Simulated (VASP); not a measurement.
Runs of VASP 6.6.1 on Ti. The structure is that of space group P6/mmm (No. 191), or close to it. The cells are those of the table. This isn't the form of Ti at room conditions, which is hcp.

```csv
cell,cutoff (eV),second try,further INCAR settings,gap on the mesh (eV),pressure (GPa)
"a = 4.741, b = 4.741, c = 2.729 Å, angles 90.0, 90.0, 120.0°, 3 atoms",550,not_converged,ALGO = All; EDIFF = 1e-06; NBANDS = 25,none,(b)
"a = 4.402, b = 4.402, c = 2.799 Å, angles 90.0, 90.0, 120.0°, 3 atoms",520,-,ALGO = Fast; EDIFF = 1e-06; NBANDS = 25,none,(a)
"a = 4.402, b = 4.402, c = 2.869 Å, angles 90.0, 90.0, 120.0°, 3 atoms",520,-,ALGO = Fast; EDIFF = 1e-06; NBANDS = 25,none,2.7
"a = 4.515, b = 4.515, c = 2.869 Å, angles 90.0, 90.0, 120.0°, 3 atoms",550,not_converged,ALGO = All; EDIFF = 1e-06; NBANDS = 25,none,-3.1
"a = 4.515, b = 4.515, c = 2.729 Å, angles 90.0, 90.0, 120.0°, 3 atoms",520,-,ALGO = Fast; EDIFF = 1e-06; NBANDS = 25,none,3.0
```

Alike in all rows: task single point; level PBEsol; potentials or basis VASP PAW PBE potentials, release 64 (Ti_sv); no spin polarisation; k mesh 12 × 12 × 18; smearing gaussian 0.15 eV.

Problem. Estimate the missing entries.

Solution. (a) 6.1; (b) -7.2.

Caveats: the PAW data sets were made with another functional, which shifts forces and pressure a little; the stress differs along the axes, from -11 to 1 GPa (at least some runs); the cell stands under pressure (at least some runs); the stress differs along the axes, from -4 to 6 GPa (at least some runs); the cell stands under tension (at least some runs); the stress differs along the axes, from 1 to 7 GPa (at least some runs).

A gap of «none» marks levels without a gap at the run's occupations.

Time and hardware: 5 timed runs behind this (PBEsol single point; inputs of 3 atoms) took 86 s to 11 min of wall time each (median 9.4 min), on 1 to 4 MPI ranks of various AMD EPYC and Intel Xeon processors. Launch command of the longest: `mpirun -np 1 vasp_std > vasp.out`. The hosts were shared with other jobs.
